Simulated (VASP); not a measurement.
# GaAs (F-43m) in VASP: further runs, part 2 of 2

VASP 6.6.1. The steps go on from the part before.

### Step 3. Single point, HSE06

This run uses another cell than the first one, of 22.59 Å³/atom.

POSCAR reads:

```
GaAs
1.0
    0.0000000000      2.8268500000      2.8268500000
    2.8268500000      0.0000000000      2.8268500000
    2.8268500000      2.8268500000      0.0000000000
As Ga
1 1
Direct
    0.7500000000      0.7500000000      0.7500000000
    0.0000000000      0.0000000000      0.0000000000
```

INCAR.step1 reads:

```
PREC = Accurate ; ENCUT = 460
EDIFF = 1E-5 ; ISMEAR = -1
SIGMA = 0.05 ; LREAL = F
LASPH = T ; NELM = 120
ALGO = Normal ; ISIF = 2
LWAVE = T ; LCHARG = F
GGA = PE ; NBANDS = 16
GGA_COMPAT = F ; KPAR = 8
```

INCAR.step2 reads:

```
PREC = Accurate ; ENCUT = 460
EDIFF = 1E-6 ; ISMEAR = -1
SIGMA = 0.05 ; LREAL = F
LASPH = T ; NELM = 120
ALGO = Normal ; ISIF = 2
LWAVE = F ; LCHARG = F
GGA = PE ; LHFCALC = T
HFSCREEN = 0.2079 ; PRECFOCK = Normal
ISTART = 1 ; NBANDS = 16
GGA_COMPAT = F ; KPAR = 8
```

KPOINTS reads:

```
regular mesh
0
Gamma
  5 5 5
```

Potentials or basis: VASP PAW PBE potentials, release 64 (As, Ga_d).

Launch:

```sh
> cat potpaw_PBE.64/As/POTCAR potpaw_PBE.64/Ga_d/POTCAR > POTCAR
> cp INCAR.step1 INCAR
> mpirun -np 8 vasp_std > vasp.out
> cp INCAR.step2 INCAR
> mpirun -np 8 vasp_std > vasp.out
```

OUTCAR:

```text
PREC = Accurate
   ENCUT = 460
   EDIFF = 1E-6
   ISMEAR = -1
   LREAL = F
   LASPH = T
   NELM = 120
   ISIF = 2
   GGA = PE
   LHFCALC = T
   HFSCREEN = 0.2079
   PRECFOCK = Normal
   ISTART = 1

 ion  position               nearest neighbor table
   1  0.750  0.750  0.750-   2 2.45   2 2.45   2 2.45   2 2.45
   2  0.000  0.000  0.000-   1 2.45   1 2.45   1 2.45   1 2.45

  LATTYP: Found a face centered cubic cell.
 ALAT       =     5.6537000000

  Lattice vectors:

 A1 = (   0.0000000000,   2.8268500000,   2.8268500000)
 A2 = (   2.8268500000,   0.0000000000,   2.8268500000)
 A3 = (   2.8268500000,   2.8268500000,   0.0000000000)

Analysis of symmetry for initial positions (statically):
=====================================================================
 Subroutine PRICEL returns:
 Original cell was already a primitive cell.

 Routine SETGRP: Setting up the symmetry group for a
 face centered cubic supercell.

 Subroutine GETGRP returns: Found 24 space group operations
 (whereof 24 operations were pure point group operations)
 out of a pool of 48 trial point group operations.

The static configuration has the point symmetry T_d .

Analysis of symmetry for dynamics (positions and initial velocities):
=====================================================================
 Subroutine PRICEL returns:
 Original cell was already a primitive cell.

 Routine SETGRP: Setting up the symmetry group for a
 face centered cubic supercell.

 Subroutine GETGRP returns: Found 24 space group operations
 (whereof 24 operations were pure point group operations)
 out of a pool of 48 trial point group operations.
[... 104 lines left out ...]
   IMIX   =      1    mixing-type and parameters
     AMIX     =   0.40;   BMIX     =  1.00
     AMIX_MAG =   1.60;   BMIX_MAG =  1.00
  volume/ion in A,a.u.               =      22.59       152.44
  Fermi-wavevector in a.u.,A,eV,Ry     =   1.204628  2.276417 19.743799  1.451128
  Thomas-Fermi vector in A             =   2.340347
   LORBIT       =      0    0 simple, 1 ext, 2 COOP (PROOUT), +10 PAW based schemes
   GGA     = PE    functional components
   LHFCALC =     T    Hartree Fock is set to
   PRECFOCK=normal    Normal, Fast or Accurate (Low or Medium for compatibility)
   ENCUT4O =  -1.0   cutoff for four orbital integrals eV
   NKREDX  =     1    reduce k-point grid by
   NKREDY  =     1    reduce k-point grid by
   NKREDZ  =     1    reduce k-point grid by
   AEXX    =    0.2500 exact exchange contribution
   HFSCREEN=    0.2079 screening length (either q_TF or 0.3 A-1)
   HFSCREENC=   0.2079 screening length for correlation (either q_TF or 0.3 A-1)
   ENCUTFOCK=  -1.0 apply spherical cutoff to Coloumb kernel
   IVDW    =     0    specifies the selected vdW correction
   LEPSILON=     F    determine dielectric tensor
   LRPA    =     F    only Hartree local field effects (RPA)
 non-spin polarized calculation
  energy-cutoff  :      460.00
  volume of cell :       45.18
 maximum number of plane-waves:      1031
  NGX = 24; NGY = 24; NGZ = 24

 number of electron      17.9999985 magnetization

 Free energy of the ion-electron system (eV)
  ---------------------------------------------------
  ext. energy  EPLUGINS =         0.00000000
  ---------------------------------------------------
  free energy    TOTEN  =        -9.81354130 eV

  energy without entropy =       -9.81354127  energy(sigma->0) =       -9.81354129

 E-fermi :   4.2546     XC(G=0):  -7.9613

 val. band max:        3.5107943813   @ k =   0.0000   0.0000   0.0000
 cond. band min:       4.9437741343   @ k =   0.0000   0.0000   0.0000
 fundamental gap:      1.4329797530
 Fermi energy:         4.2545843027

 k-point     1 :       0.0000    0.0000    0.0000
  band No.  band energies     occupation
      1     -13.8637      2.00000
      2     -13.8637      2.00000
      3     -13.8637      2.00000
      4     -13.7830      2.00000
      5     -13.7830      2.00000
      6     -10.4424      2.00000
[... 167 lines left out ...]
      3     -13.8264      2.00000
      4     -13.7931      2.00000
      5     -13.7788      2.00000
      6      -7.9477      2.00000
[... 8 lines left out ...]
     15      15.8696      0.00000
     16      18.7397      0.00000

------------------------ aborting loop because EDIFF is reached ----------------------------------------

  FORCE on cell =-STRESS in cart. coord.  units (eV):
  Direction    XX          YY          ZZ          XY          YZ          ZX
  --------------------------------------------------------------------------------------
  -------------------------------------------------------------------------------------
  Total        0.2761548      0.2761548      0.2761548      0.0000000      0.0000000      0.0000000
  in kB        9.7932067      9.7932067      9.7932067      0.0000000      0.0000000      0.0000000
  external PRESSURE =       9.7932067 kB  Pullay stress =       0.0000000 kB

 VOLUME and BASIS-vectors are now :
 -----------------------------------------------------------------------------
  energy-cutoff  :      460.00
  volume of cell :       45.18
      direct lattice vectors                 reciprocal lattice vectors
     0.000000000  2.826850000  2.826850000    -0.176875321  0.176875321  0.176875321
     2.826850000  0.000000000  2.826850000     0.176875321 -0.176875321  0.176875321
     2.826850000  2.826850000  0.000000000     0.176875321  0.176875321 -0.176875321

 POSITION                                       TOTAL-FORCE (eV/Angst)
 -----------------------------------------------------------------------------------
      4.24027      4.24027      4.24027         0.000000      0.000000     -0.000000
      0.00000      0.00000      0.00000        -0.000000     -0.000000      0.000000
 -----------------------------------------------------------------------------------
    total drift:                               -0.000065     -0.000051     -0.000036

  FREE ENERGIE OF THE ION-ELECTRON SYSTEM (eV)
  ---------------------------------------------------
  free  energy   TOTEN  =        -9.8135412985 eV

  energy  without entropy=       -9.8135412731  energy(sigma->0) =       -9.81354129
```

OSZICAR.step1:

```text
N       E                     dE             d eps       ncg     rms          rms(c)
DAV:   1     0.796676918842E+02    0.79668E+02   -0.83925E+03   328   0.149E+03
DAV:   2    -0.183865120779E+01   -0.81506E+02   -0.77770E+02   344   0.303E+02
DAV:   3    -0.827537382457E+01   -0.64367E+01   -0.64133E+01   440   0.663E+01
DAV:   4    -0.835748093262E+01   -0.82107E-01   -0.82099E-01   352   0.813E+00
DAV:   5    -0.835866871596E+01   -0.11878E-02   -0.11878E-02   448   0.911E-01    0.293E+00
DAV:   6    -0.820754938198E+01    0.15112E+00   -0.22150E-01   488   0.805E+00    0.177E+00
DAV:   7    -0.818651796907E+01    0.21031E-01   -0.69569E-02   400   0.187E+00    0.569E-01
DAV:   8    -0.818761216276E+01   -0.10942E-02   -0.11176E-02   376   0.118E+00    0.116E-01
DAV:   9    -0.818807338606E+01   -0.46122E-03   -0.10241E-03   352   0.369E-01    0.508E-02
DAV:  10    -0.818815130125E+01   -0.77915E-04   -0.81461E-05   416   0.948E-02    0.277E-02
DAV:  11    -0.818820833101E+01   -0.57030E-04   -0.78816E-05   336   0.666E-02    0.316E-03
DAV:  12    -0.818820858594E+01   -0.25492E-06   -0.12168E-06   272   0.154E-02
   1 F= -.81882086E+01 E0= -.81881595E+01  d E =-.982509E-04
```

It took 8.1 min on 8 MPI ranks of Intel Xeon Platinum 8175M at 2.50GHz (Skylake/Cascade Lake), shared host; peak memory 0.25 GiB.

What came out:

```yaml
Free_energy: -9.8135 eV
Pressure: 1.0 GPa
Band_gap_on_the_k_mesh: 1.43 eV
```

Caveat: the PAW data sets were made with another functional, which shifts forces and pressure a little; an odd mesh through Γ misses points on the zone boundary, where band edges can lie.

### Step 4. Single point, r2SCAN50

This run uses another cell than the first one, of 23.04 Å³/atom.

POSCAR reads:

```
GaAs
1.0
    0.0000000000      2.8455714065      2.8455714065
    2.8455714065      0.0000000000      2.8455714065
    2.8455714065      2.8455714065      0.0000000000
As Ga
1 1
Direct
    0.7500000000      0.7500000000      0.7500000000
    0.0000000000      0.0000000000      0.0000000000
```

INCAR.step1 reads:

```
SYSTEM = GaAs
  ALGO = Normal
  EDIFF = 1E-5
  ENCUT = 440
  GGA = PE
  GGA_COMPAT = .FALSE.
  ISIF = 2
  ISMEAR = -1
  LASPH = .TRUE.
  LREAL = .FALSE.
  LWAVE = .TRUE.
  NBANDS = 21
  NELM = 120
  PREC = Accurate
  SIGMA = 0.05
```

INCAR.step2 reads:

```
SYSTEM = GaAs
  AEXX = 0.5
  ALGO = Normal
  EDIFF = 1E-6
  ENCUT = 440
  GGA_COMPAT = .FALSE.
  ISIF = 2
  ISMEAR = -1
  ISTART = 1
  LASPH = .TRUE.
  LCHARG = .TRUE.
  LELF = .TRUE.
  LHFCALC = .TRUE.
  LMIXTAU = .TRUE.
  LREAL = .FALSE.
  LVHAR = .TRUE.
  LWAVE = .FALSE.
  METAGGA = R2SCAN
  NBANDS = 21
  NELM = 120
  PREC = Accurate
  PRECFOCK = Normal
  SIGMA = 0.05
```

KPOINTS reads:

```
k-points
0
G
  4 4 4
  0 0 0
```

Potentials or basis: VASP PAW PBE potentials, release 64 (As_d, Ga_d).

Launch:

```sh
> cat potpaw_PBE.64/As_d/POTCAR potpaw_PBE.64/Ga_d/POTCAR > POTCAR
> cp INCAR.step1 INCAR
> mpirun -np 1 vasp_std > vasp.out
> cp INCAR.step2 INCAR
> mpirun -np 1 vasp_std > vasp.out
```

It took 24 min on 1 thread of AMD EPYC 7R43 (Zen 3), shared host; peak memory 0.13 GiB.

It converged, with:

```yaml
Free_energy: -23.3230 eV
Pressure: -3.0 GPa
Band_gap_on_the_k_mesh: 3.71 eV
```

Levels at points of the mesh, in eV from the valence-band top:
```tsv
k point	band 10	band 11	band 12	band 13	band 14	band 15	band 16	band 17	band 18	band 19
(0.00, 0.00, 0.00)	-20.23	-15.24	0.00	0.00	0.00	3.71	6.91	6.91	6.91	11.10
(0.50, 0.00, 0.00)	-20.23	-13.19	-7.80	-1.32	-1.32	4.02	7.86	7.86	11.09	14.30
(0.50, 0.50, 0.00)	-20.22	-12.31	-7.98	-3.13	-3.13	4.23	4.56	14.40	14.40	15.05
```

Caveat: the k points lie up to 0.48 Å⁻¹ apart; the PAW data sets were made with another functional, which shifts forces and pressure a little.

### Step 5. Summary

| level | potentials or basis | cell | k mesh | cutoff (eV) | share of exact exchange | second try | screening parameter | gap on the mesh (eV) | pressure (GPa) |
| --- | --- | --- | --- | --- | --- | --- | --- | --- | --- |
| r2SCAN50 | VASP PAW PBE potentials, release 64 (As_d, Ga_d) | a = 3.944 Å, angles 60.0°, 2 atoms | 4 × 4 × 4 | 440 | 0.5 | - | - | 4.15 | 2.1 |
| HSE06 | VASP PAW PBE potentials, release 64 (As, Ga_d) | a = 3.998 Å, angles 60.0°, 2 atoms | 5 × 5 × 5 | 460 | 0.25 | timeout | 0.2079 1/Å | 1.43 | 1.0 |
| r2SCAN50 | VASP PAW PBE potentials, release 64 (As_d, Ga_d) | a = 4.024 Å, angles 60.0°, 2 atoms | 4 × 4 × 4 | 440 | 0.5 | - | - | 3.71 | -3.0 |

Alike in all rows: task single point; no spin polarisation; smearing fermi-dirac 0.05 eV.

Caveats: some runs use coarse meshes; the PAW data sets were made with another functional, which shifts forces and pressure a little; an odd mesh through Γ misses points on the zone boundary, where band edges can lie (at least some runs).

Total energies depend on the potentials used, so only differences within one code and one set of settings carry meaning.

### Step 6. Comparison with measurements

Step 3. A measured gap of GaAs is 1.412 eV (direct; 300 K; “Evidence of valence band perturbations in GaAsN/GaAs(001): A combined variable-angle spectroscopic ellipsometry and modulated photoreflectance investigation”, 2008, arxiv:0805.2212); the calculated 1.43 eV misses it by +0.02 eV. 3 values of this kind are on record (1.412 to 1.51 eV); this one was drawn at random among those near their median, those with a stated uncertainty first. Spin-orbit coupling on As, Ga is left out. The value is that of HSE06 on a finite k mesh, which can miss the band edges, without temperature or zero-point motion.
